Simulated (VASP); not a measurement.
Input of a VASP 6.6.1 run:

The input INCAR:

```
SYSTEM = TiO2
PREC = Accurate
ENCUT = 520
EDIFF = 1E-6
ISMEAR = 0
SIGMA = 0.05
LREAL = .FALSE.
LASPH = .TRUE.
NELM = 150
ALGO = Normal
ISIF = 2
LWAVE = .FALSE.
LCHARG = .FALSE.
LMAXMIX = 4
LDAU = .TRUE.
LDAUTYPE = 2
LDAUL = 2 -1
LDAUU = 4 0
LDAUJ = 0 0
LDAUPRINT = 1
GGA = PE
NBANDS = 33
```

File KPOINTS:

```
regular mesh
0
G
  6 6 6
  0 0 0
```

POSCAR

```
TiO2
1.0
    2.6847502805     -2.6848248863     -0.0200337111
    2.6847502805      2.6848248863     -0.0200337111
   -2.6483287093      0.0000000000      4.8834674903
Ti O
2 4
Direct
    0.1250069486      0.8749930514      0.2500000000
    0.8749930514      0.1250069486      0.7500000000
    0.3394254028      0.0894486781      0.6788605275
    0.6605745972      0.9105513219      0.3211394725
    0.9105513219      0.6605745972      0.8211394725
    0.0894486781      0.3394254028      0.1788605275
```

Potentials or basis: VASP PAW PBE potentials, release 64 (Ti_sv, O).

Launch:

```console
$ cat potpaw_PBE.64/Ti_sv/POTCAR potpaw_PBE.64/O/POTCAR > POTCAR
$ mpirun -np 1 vasp_std > vasp.out
```

Q: What does it give for the largest force?

A: 0.923 eV/Å.

Q: Predict the band gap on the k mesh.

A: 2.39 eV (least direct gap 2.93 eV).

Q: Estimate the pressure.

A: 4.4 GPa.

Eigenvalues of the final occupation matrices:
```csv
site,spin,trace,eigenvalues
site 1 d,1,0.80,0.10 0.10 0.12 0.23 0.26
site 1 d,2,0.80,0.10 0.10 0.12 0.23 0.26
site 2 d,1,0.80,0.10 0.10 0.12 0.23 0.26
site 2 d,2,0.80,0.10 0.10 0.12 0.23 0.26
```

Caveat: the cell differs from its parent crystal (atoms shifted along a free coordinate); the stress differs along the axes, from -5 to 9 GPa. A k mesh can miss the band edges.

Time and hardware: the PBE+U single point behind this (6 atoms in its input) took 60 s of wall time on one MPI rank of Intel Xeon 6975P-C (Granite Rapids). The host was shared with other jobs.
